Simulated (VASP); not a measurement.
# MnSb (P6_3/mmc) in VASP: single point with r2SCAN

Aim: the single point of MnSb with r2SCAN.

Program: VASP 6.6.1. These are calculated values, not measurements. Logs are shortened: lines on timing, memory, paths and dates and some standing lists are left out, and cuts for length are marked.

## Step 1: The cell of the first run

Symmetry: P6_3/mmc, No. 194, hexagonal system. Conventional cell: a = 4.149 Å, b = 4.149 Å, c = 5.807 Å, α = 90.00°, β = 90.00°, γ = 120.00°. Within 3.7 Å of Mn (site symmetry -3m) lie 6 Sb at 2.80 Å and 2 Mn at 2.90 Å. Within 3.8 Å of Sb (site symmetry -6m2) lie 6 Mn at 2.80 Å and 6 Sb at 3.76 Å.

## Step 2: Single point, r2SCAN

Contents of POSCAR:

```
MnSb
1.0
    4.1487275344      0.0000000000      0.0000000000
   -2.0743637672      3.5929034382      0.0000000000
    0.0000000000      0.0000000000      5.8067988331
Mn Sb
2 2
Direct
    0.0000000000      0.0000000000      0.0000000000
    0.0000000000      0.0000000000      0.5000000000
    0.3333333333      0.6666666667      0.2500000000
    0.6666666667      0.3333333333      0.7500000000
```

Contents of INCAR.step1:

```
PREC = Accurate
ENCUT = 520
ISMEAR = 0
SIGMA = 0.05
LREAL = False
LASPH = True
NELM = 100
NBANDS = 26
GGA = PE
ALGO = Normal
EDIFF = 1E-4
LWAVE = True
LCHARG = False
```

Contents of INCAR.step2:

```
PREC = Accurate
ENCUT = 520
EDIFF = 1E-6
ISMEAR = 0
SIGMA = 0.05
LREAL = False
LASPH = True
NELM = 100
ALGO = Normal
ISIF = 2
LWAVE = False
LCHARG = False
METAGGA = R2SCAN
LMIXTAU = True
NBANDS = 26
ISTART = 1
```

Contents of KPOINTS:

```
regular mesh
0
Gamma
  12 12 8
```

Potentials or basis: VASP PAW PBE potentials, release 64 (Mn_pv, Sb).

Run with:

```bash
$ cat potpaw_PBE.64/Mn_pv/POTCAR potpaw_PBE.64/Sb/POTCAR > POTCAR
$ cp INCAR.step1 INCAR
$ mpirun -np 1 vasp_std > vasp.out
$ cp INCAR.step2 INCAR
$ mpirun -np 1 vasp_std > vasp.out
```

OUTCAR:

```text
PREC = Accurate
   ENCUT = 520
   EDIFF = 1E-6
   ISMEAR = 0
   LREAL = False
   LASPH = True
   NELM = 100
   ISIF = 2
   METAGGA = R2SCAN
   ISTART = 1

 ion  position               nearest neighbor table
   1  0.000  0.000  0.000-   3 2.80   4 2.80   4 2.80   3 2.80   4 2.80   3 2.80   2 2.90   2 2.90

   2  0.000  0.000  0.500-   3 2.80   4 2.80   4 2.80   3 2.80   4 2.80   3 2.80   1 2.90   1 2.90

   3  0.333  0.667  0.250-   1 2.80   2 2.80   1 2.80   2 2.80   1 2.80   2 2.80   4 3.76   4 3.76
                             4 3.76   4 3.76   4 3.76   4 3.76
   4  0.667  0.333  0.750-   1 2.80   2 2.80   1 2.80   2 2.80   1 2.80   2 2.80   3 3.76   3 3.76
                             3 3.76   3 3.76   3 3.76   3 3.76

  LATTYP: Found a hexagonal cell.
 ALAT       =     4.1487275344
 C/A-ratio  =     1.3996577951

  Lattice vectors:

 A1 = (   4.1487275344,   0.0000000000,   0.0000000000)
 A2 = (  -2.0743637672,   3.5929034382,   0.0000000000)
 A3 = (   0.0000000000,   0.0000000000,   5.8067988331)

Analysis of symmetry for initial positions (statically):
=====================================================================
 Subroutine PRICEL returns:
 Original cell was already a primitive cell.

 Routine SETGRP: Setting up the symmetry group for a
 hexagonal supercell.

 Subroutine GETGRP returns: Found 24 space group operations
 (whereof 12 operations were pure point group operations)
 out of a pool of 24 trial point group operations.

The static configuration has the point symmetry D_3d.
 The point group associated with its full space group is D_6h.

Analysis of symmetry for dynamics (positions and initial velocities):
=====================================================================
 Subroutine PRICEL returns:
 Original cell was already a primitive cell.

 Routine SETGRP: Setting up the symmetry group for a
 hexagonal supercell.

 Subroutine GETGRP returns: Found 24 space group operations
 (whereof 12 operations were pure point group operations)
 out of a pool of 24 trial point group operations.

The dynamic configuration has the point symmetry D_3d.
 The point group associated with its full space group is D_6h.

 Subroutine INISYM returns: Found 24 space group operations
 (whereof 12 operations are pure point group operations),
 and found     1 'primitive' translations

----------------------------------------------------------------------------------------

                                     Primitive cell

  volume of cell :      86.5560

  direct lattice vectors                    reciprocal lattice vectors
     4.148727534  0.000000000  0.000000000     0.241037762  0.139163217  0.000000000
    -2.074363767  3.592903438  0.000000000     0.000000000  0.278326434  0.000000000
     0.000000000  0.000000000  5.806798833     0.000000000  0.000000000  0.172211924

  length of vectors
     4.148727534  4.148727534  5.806798833     0.278326434  0.278326434  0.172211924

  position of ions in fractional coordinates (direct lattice)
     0.000000000  0.000000000  0.000000000
     0.000000000  0.000000000  0.500000000
     0.333333333  0.666666667  0.250000000
     0.666666667  0.333333333  0.750000000

  ion indices of the primitive-cell ions
   primitive index   ion index
                 1           1
                 2           2
                 3           3
                 4           4

----------------------------------------------------------------------------------------

 KPOINTS: regular mesh

Automatic generation of k-mesh.
 Grid dimensions read from file:
 generate k-points for:   12   12    8

 Generating k-lattice:

  Cartesian coordinates                     Fractional coordinates (reciprocal lattice)
     0.020086480  0.011596935  0.000000000     0.083333333  0.000000000  0.000000000
     0.000000000  0.023193869  0.000000000     0.000000000  0.083333333  0.000000000
     0.000000000  0.000000000  0.021526491     0.000000000  0.000000000  0.125000000

  Length of vectors
     0.023193869  0.023193869  0.021526491

  Shift w.r.t. Gamma in fractional coordinates (k-lattice)
     0.000000000  0.000000000  0.000000000

 Subroutine IBZKPT returns following result:
 ===========================================

 Found     95 irreducible k-points:

 Following reciprocal coordinates:
            Coordinates               Weight
  0.000000  0.000000  0.000000      1.000000
  0.083333  0.000000  0.000000      6.000000
  0.166667  0.000000  0.000000      6.000000
  0.250000  0.000000  0.000000      6.000000
  0.333333  0.000000  0.000000      6.000000
  0.416667  0.000000  0.000000      6.000000
[... 16 lines left out ...]
  0.250000  0.000000  0.125000     12.000000
  0.333333  0.000000  0.125000     12.000000
 [... further k-points ...]
   k-points           NKPTS =     95   k-points in BZ     NKDIM =     95   number of bands    NBANDS=     26
   number of dos      NEDOS =    301   number of ions     NIONS =      4
   total plane-waves  NPLWV =  49152
   dimension x,y,z NGX =    32 NGY =   32 NGZ =   48
   dimension x,y,z NGXF=    64 NGYF=   64 NGZF=   96
   ions per type =               2   2
   NGX,Y,Z   is equivalent  to a cutoff of  12.82, 12.82, 13.74 a.u.
   NGXF,Y,Z  is equivalent  to a cutoff of  25.65, 25.65, 27.48 a.u.
 SYSTEM =  unknown system
   PREC   = accura    normal or accurate (medium, high low for compatibility)
   ISTART =      1    job   : 0-new  1-cont  2-samecut
   ICHARG =      0    charge: 1-file 2-atom 10-const
   ISPIN  =      1    spin polarized calculation?
   LNONCOLLINEAR =      F non collinear calculations
   LSORBIT =      F    spin-orbit coupling
   LASPH  =      T    aspherical Exc in radial PAW
   ENCUT  =  520.0 eV  38.22 Ry    6.18 a.u.   7.71  7.71 10.80*2*pi/ulx,y,z
   NELM   =    100;   NELMIN=  2; NELMDL=  0     # of ELM steps
   EDIFF  = 0.1E-05   stopping-criterion for ELM
   LREAL  =      F    real-space projection
   EDIFFG = 0.1E-04   stopping-criterion for IOM
   NSW    =      0    number of steps for IOM
   IBRION =     -1    ionic relax: 0-MD 1-quasi-New 2-CG
   NFREE  =      0    steps in history (QN), initial steepest desc. (CG)
   ISIF   =      2    stress and relaxation
   ISYM   =      2    0-nonsym 1-usesym 2-fastsym
   POTIM  = 0.5000    time-step for ionic-motion
   TEBEG  =    0.0;   TEEND  =   0.0 temperature during run
   PSTRESS=    0.0 pullay stress
   NELECT =      36.0000    total number of electrons
   NUPDOWN=      -1.0000    fix difference up-down
   EMIN   =  10.00;   EMAX   =-10.00  energy-range for DOS
   EFERMI =   0.00;   METHOD = LEGACY
   ISMEAR =     0;   SIGMA  =   0.05  broadening in eV -4-tet -1-fermi 0-gaus
   EFERMI_NEDOS =   21; number of points for ismear=-14 and -15
   IALGO  =     38    algorithm
   IMIX   =      4    mixing-type and parameters
     AMIX     =   0.40;   BMIX     =  1.00
     AMIX_MAG =   1.60;   BMIX_MAG =  1.00
  volume/ion in A,a.u.               =      21.64       146.03
  Fermi-wavevector in a.u.,A,eV,Ry     =   1.222015  2.309274 20.317866  1.493321
  Thomas-Fermi vector in A             =   2.357177
   LORBIT       =      0    0 simple, 1 ext, 2 COOP (PROOUT), +10 PAW based schemes
   METAGGA = R2SCAN    functional components
   LHFCALC =     F    Hartree Fock is set to
   AEXX    =    0.0000 exact exchange contribution
   IVDW    =     0    specifies the selected vdW correction
   LEPSILON=     F    determine dielectric tensor
   LRPA    =     F    only Hartree local field effects (RPA)
 non-spin polarized calculation
 Gauss-broadening in eV      SIGMA  =   0.05
  energy-cutoff  :      520.00
  volume of cell :       86.56
 maximum number of plane-waves:      2356
 NGX is ok and might be reduce to    32
   NGX = 15   NGY = 15   NGZ = 21

 number of electron      36.0000007 magnetization

 Free energy of the ion-electron system (eV)
  ---------------------------------------------------
  ext. energy  EPLUGINS =         0.00000000
  ---------------------------------------------------
  free energy    TOTEN  =       -77.76845538 eV

  energy without entropy =      -77.75623808  energy(sigma->0) =      -77.76234673

 E-fermi :   6.9804     XC(G=0): -11.2985

 val. band max:        6.9804117244   @ k =   0.5000   0.0000   0.2500
 cond. band min:       6.9809847990   @ k =   0.4167   0.0000   0.3750
 fundamental gap:      0.0005730746
 Fermi energy:         6.9804356642

 k-point     1 :       0.0000    0.0000    0.0000
  band No.  band energies     occupation
      1     -42.6332      2.00000
      2     -42.5482      2.00000
      3     -42.2955      2.00000
      4     -42.2954      2.00000
      5     -42.2871      2.00000
      6     -42.2870      2.00000
[... 18 lines left out ...]
     25      10.8897      0.00000
     26      12.7244      0.00000

 k-point     2 :       0.0833    0.0000    0.0000
  band No.  band energies     occupation
      1     -42.6332      2.00000
      2     -42.5482      2.00000
      3     -42.2956      2.00000
      4     -42.2955      2.00000
      5     -42.2872      2.00000
      6     -42.2871      2.00000
[... 18 lines left out ...]
     25      11.6660      0.00000
     26      13.1356      0.00000

 k-point     3 :       0.1667    0.0000    0.0000
  band No.  band energies     occupation
      1     -42.6331      2.00000
      2     -42.5481      2.00000
      3     -42.2961      2.00000
      4     -42.2956      2.00000
      5     -42.2875      2.00000
      6     -42.2871      2.00000
[... 572 lines left out ...]
 k-point    23 :       0.2500    0.0000    0.1250
  band No.  band energies     occupation
      1     -42.6297      2.00000
      2     -42.5513      2.00000
      3     -42.2963      2.00000
      4     -42.2954      2.00000
      5     -42.2883      2.00000
      6     -42.2875      2.00000
[... 18 lines left out ...]
     25      12.0916      0.00000
     26      12.4814      0.00000

 k-point    24 :       0.3333    0.0000    0.1250
  band No.  band energies     occupation
      1     -42.6296      2.00000
      2     -42.5513      2.00000
      3     -42.2968      2.00000
      4     -42.2956      2.00000
      5     -42.2887      2.00000
      6     -42.2876      2.00000
[... 18 lines left out ...]
     25      11.8465      0.00000
     26      12.1685      0.00000

 [... further k-points ...]

------------------------ aborting loop because EDIFF is reached ----------------------------------------

  FORCE on cell =-STRESS in cart. coord.  units (eV):
  Direction    XX          YY          ZZ          XY          YZ          ZX
  --------------------------------------------------------------------------------------
  -------------------------------------------------------------------------------------
  Total       -7.9801493     -7.9801493    -13.8604311      0.0000000     -0.0000000      0.0000000
  in kB     -147.7149183   -147.7149183   -256.5606696      0.0000000     -0.0000000      0.0000000
  external PRESSURE =    -183.9968354 kB  Pullay stress =       0.0000000 kB

 VOLUME and BASIS-vectors are now :
 -----------------------------------------------------------------------------
  energy-cutoff  :      520.00
  volume of cell :       86.56
      direct lattice vectors                 reciprocal lattice vectors
     4.148727534  0.000000000  0.000000000     0.241037762  0.139163217  0.000000000
    -2.074363767  3.592903438  0.000000000     0.000000000  0.278326434  0.000000000
     0.000000000  0.000000000  5.806798833     0.000000000  0.000000000  0.172211924

 POSITION                                       TOTAL-FORCE (eV/Angst)
 -----------------------------------------------------------------------------------
      0.00000      0.00000      0.00000         0.000000      0.000000      0.000000
      0.00000      0.00000      2.90340         0.000000      0.000000      0.000000
     -0.00000      2.39527      1.45170        -0.000000      0.000000      0.000000
      2.07436      1.19763      4.35510         0.000000     -0.000000     -0.000000
 -----------------------------------------------------------------------------------
    total drift:                                0.000000     -0.000000      0.000000

  FREE ENERGIE OF THE ION-ELECTRON SYSTEM (eV)
  ---------------------------------------------------
  free  energy   TOTEN  =       -77.7684553810 eV

  energy  without entropy=      -77.7562380788  energy(sigma->0) =      -77.76234673
```

Run time: 13 min. Hardware: 1 thread of Intel Xeon 8259CL, shared host; peak memory 0.33 GiB.

Results:

| Quantity | Value |
| --- | --- |
| Free energy | -77.7685 eV |
| Pressure | -18.4 GPa |
| Band gap on the k mesh | zero (bands 18 and 19 overlap by 0.43 eV) |

Levels at points of the mesh, in eV from the Fermi level:
| k point | band 14 | band 15 | band 16 | band 17 | band 18 | band 19 | band 20 | band 21 | band 22 | band 23 |
| --- | --- | --- | --- | --- | --- | --- | --- | --- | --- | --- |
| (0.00, 0.00, 0.00) | -0.94 | -0.43 | -0.43 | 0.28 | 0.28 | 0.95 | 0.95 | 1.20 | 2.98 | 3.60 |
| (0.50, 0.00, 0.00) | -1.84 | -1.72 | -0.47 | -0.30 | -0.02 | -0.01 | 0.11 | 0.27 | 1.14 | 2.27 |
| (0.00, 0.00, 0.50) | -1.78 | -0.50 | -0.50 | -0.50 | -0.50 | 0.39 | 0.39 | 2.85 | 2.85 | 2.85 |
| (0.50, 0.00, 0.50) | -1.74 | -0.56 | -0.56 | -0.22 | -0.22 | -0.15 | -0.15 | 1.42 | 1.42 | 2.50 |

Caveat: the stress differs along the axes, from -26 to -15 GPa; the PAW data sets were made with another functional, which shifts forces and pressure a little; spin-orbit coupling is left out, which moves the levels of the heavy elements; the run has no spin polarisation. Spin polarisation is off, so any magnetic state and its effect on volume and gap are missing.
